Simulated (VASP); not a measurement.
Here is a VASP 6.6.1 calculation.

Contents of POSCAR:

```
Ga
1.0
    2.2615000000     -3.8305000000      0.0000000000
    2.2615000000      3.8305000000      0.0000000000
    0.0000000000      0.0000000000      4.5240000000
Ga
4
Direct
    0.8440116206      0.1559883794      0.0839872892
    0.6559883794      0.3440116206      0.5839872892
    0.1559883794      0.8440116206      0.9160127108
    0.3440116206      0.6559883794      0.4160127108
```

The input INCAR.step1:

```
SYSTEM = Ga
ALGO = Normal ; EDIFF = 1E-4
ENCUT = 520 ; GGA = PE
ISMEAR = 0 ; LASPH = .TRUE.
LCHARG = .FALSE. ; LREAL = .FALSE.
LWAVE = .TRUE. ; NBANDS = 34
NELM = 60 ; PREC = Accurate
SIGMA = 0.05
```

The input INCAR.step2:

```
SYSTEM = Ga
ALGO = Normal ; EDIFF = 1E-6
ENCUT = 520 ; ISIF = 2
ISMEAR = 0 ; ISTART = 1
LASPH = .TRUE. ; LCHARG = .FALSE.
LMIXTAU = .TRUE. ; LREAL = .FALSE.
LWAVE = .FALSE. ; METAGGA = R2SCAN
NBANDS = 34 ; NELM = 60
PREC = Accurate ; SIGMA = 0.05
```

Contents of KPOINTS:

```
k-points
0
G
  10 10 10
  0 0 0
```

Potentials or basis: VASP PAW PBE potentials, release 64 (Ga_d).

Launch:

```console
$ cat potpaw_PBE.64/Ga_d/POTCAR > POTCAR
$ cp INCAR.step1 INCAR
$ mpirun -np 1 vasp_std > vasp.out
$ cp INCAR.step2 INCAR
$ mpirun -np 1 vasp_std > vasp.out
```

Task: Estimate the pressure.

Result: -1.1 GPa.

Task: Predict the largest force.

Result: 0.008 eV/Å.

Task: Predict the band gap on the k mesh.

Result: Zero (bands 26 and 27 overlap by 1.28 eV).

Stress tensor (GPa, compression positive):
```
-0.97  0.00  0.00
 0.00 -1.37  0.00
 0.00  0.00 -0.86
```

Caveat: the PAW data sets were made with another functional, which shifts forces and pressure a little.

Cost: the r2SCAN single point behind this (4 atoms in its input) took 12 min of wall time on one MPI rank of Intel Xeon 6975P-C (Granite Rapids). The host was shared, so the time is rough.
